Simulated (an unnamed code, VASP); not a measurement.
Hf4N in VASP and in the unnamed code

```xyz
10
Lattice="6.3424 0.0000 0.0000 0.0000 5.0168 0.0000 0.0000 0.0000 22.1665" Properties=species:S:1:pos:R:3 pbc="T T T"
Hf    0.0000    3.7626    4.0000
Hf    3.1712    3.7626    4.0000
Hf    1.5856    1.2542    4.9154
Hf    4.7568    1.2542    4.9154
Hf    1.5856    3.7626    6.5720
Hf    4.7568    3.7626    6.5720
Hf    0.0000    1.2542    7.4665
Hf    3.1712    1.2542    7.4665
N     1.5856    1.2542   11.0665
N     1.5856    1.2542   12.1665
```

Alike in both runs: task single point; functional PBE; dispersion D3(BJ); k mesh 4 × 6 × 1; occupations gaussian, width 0.1 eV; no spin polarisation.

|  | VASP | unnamed code |
| --- | --- | --- |
| version | VASP 6.6.1 | unnamed code |
| potentials or method | VASP PAW PBE potentials, release 64 (Hf_pv, N) | scalar-relativistic, plane waves, PAW |
| plane-wave cutoff (eV) | 520 | 420 |
| valence electrons in the cell | 90 | 218 |

The unnamed code gave:

* gap on the k mesh at the Fermi level (eV): none
* rms of the force components (eV/Å): 0.118

Q: Which values does VASP return?

A: gap on the k mesh at the Fermi level (eV): none; rms of the force components (eV/Å): 0.569.

Atom by atom the forces differ by 0.463 eV/Å (rms over components). A gap of «none» marks a metal or a gap that the smearing closes. One of these differences is far larger than is usual between the two programs; its cause wasn't traced. VASP's potentials hold 90 valence electrons a cell and the unnamed code's 218, so a difference there can come from the potentials and not from the codes.

Spin-orbit coupling is off throughout. Noted on VASP's run: the standard files for N, O and F lose accuracy on very short bonds.

Cost of the runs:

|  | VASP | unnamed code |
| --- | --- | --- |
| wall time | not given | 53 s |
| run on | 1 core | 4 threads |
| processor | Intel Xeon 6975P-C (Granite Rapids) | Arm Neoverse N1 |
| launch command | `mpirun -np 1 vasp_std > vasp.out` | `dft run input.yaml --threads 4 --pin off --max-ram 12288MiB --backend cpu --events-out ev --progress --plain --runs-dir out` |

Each run was timed once on a host shared with other jobs, which can slow it. A run may also have computed things that aren't shown. The unnamed code was a development build. These times show the scale of the cost.
